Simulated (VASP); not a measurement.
CaF:

```
Ca F
1.0
     1.72337    0.99499    2.83940
    -1.72337    0.99499    2.83940
     0.00000   -1.98997    2.83940
Ca F
1 1
Direct
  0.50000 0.50000 0.50000
  0.00000 0.00000 0.00000
```

| Property | Result |
| --- | --- |
| Program | VASP 6.6.1 |
| Task | relaxation of cell and atoms |
| Functional | PBE |
| Potentials or basis | VASP PAW PBE potentials, release 64 (Ca_sv, F) |
| Cutoff | 600 eV |
| k mesh | 6 × 6 × 6 |
| Occupations | gaussian, width 0.1 eV |
| Spin | no spin polarisation |

At the start: pressure 11.9 GPa; volume 14.61 Å³/atom.

Problem. How do energy, volume and symmetry change on relaxing?

Solution. Over 5 steps the energy falls by 144.6 meV/atom and the volume is 18.54 Å³/atom (+26.9 %); space group Fm-3m (No. 225, to 0.1 Å) before and after.

The path:
```csv
step,energy change (eV),largest force (eV/Å),pressure (GPa),volume (Å³)
1,0.0000,0.0000,11.86,29.21
2,-0.2547,0.0000,3.93,34.03
3,-0.2844,0.0000,1.38,35.84
4,-0.2667,0.0000,-2.53,39.67
5,-0.2891,0.0000,-0.08,37.08
```

Final structure:
```xyz
2
Lattice="1.8658 1.0772 3.0747 -1.8658 1.0772 3.0747 0.0000 -2.1544 3.0747" Properties=species:S:1:pos:R:3 pbc="T T T"
Ca    0.0000    0.0000    4.6121
F     0.0000    0.0000    0.0000
```

Caveat: the k points lie up to 0.34 Å⁻¹ apart in the final cell, too coarse for converged energies and pressures of a metal; the volume moved by over 15 % at a fixed basis, so the end points are rough; an odd number of electrons without spin polarisation forces a metal; a magnetic or distorted state may lie lower.

Cost: the PBE cell relaxation behind this (2 atoms in its input) needed 25 s of wall time on one MPI rank of Intel Xeon 8481C. The command was `mpirun -np 1 vasp_std > vasp.out`. The host was shared with other jobs.
